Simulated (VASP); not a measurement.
**Al3BP4: single point with PBE**

Al3BP4:

```xyz
8
Lattice="4.9487 0.0000 0.0000 0.0000 4.9487 0.0000 0.0000 0.0000 4.9487" Properties=species:S:1:pos:R:3 pbc="T T T"
Al    2.4743    0.0000    0.0000
Al    0.0000    2.4743    0.0000
Al    0.0000    0.0000    2.4743
B     0.0000    0.0000    0.0000
P     0.0000    2.4743    2.4743
P     2.4743    0.0000    2.4743
P     2.4743    2.4743    0.0000
P     2.4743    2.4743    2.4743
```

The cell was generated, and may not be a known phase.

```yaml
Program: VASP 6.6.1
Task: single point
Functional: PBE
Potentials_or_basis: VASP PAW PBE potentials, release 64 (Al, B, P)
Cutoff: 500 eV
k_mesh: 3 × 3 × 3
Occupations: gaussian, width 0.2 eV
Spin: no spin polarisation
Dipole_correction: no
Further_INCAR_settings: ALGO = Normal; EDIFF = 1e-06; NBANDS = 26
```

```
Pressure               : -0.4 GPa
Band gap on the k mesh : zero (bands 16 and 17 overlap by 0.68 eV)
```

Levels at points of the mesh, in eV from the Fermi level:
| k point | band 13 | band 14 | band 15 | band 16 | band 17 | band 18 | band 19 | band 20 |
| --- | --- | --- | --- | --- | --- | --- | --- | --- |
| (0.00, 0.00, 0.00) | -3.42 | -3.42 | -1.38 | -1.38 | 0.52 | 0.52 | 0.52 | 1.59 |

It took 25 s on 1 thread of AMD EPYC 7571, with other jobs on the host, peak memory 0.17 GiB.

Caveat: the k points lie up to 0.42 Å⁻¹ apart, too coarse for converged energies and pressures of a metal; semilocal functionals underestimate gaps, and a narrow one can read as zero.
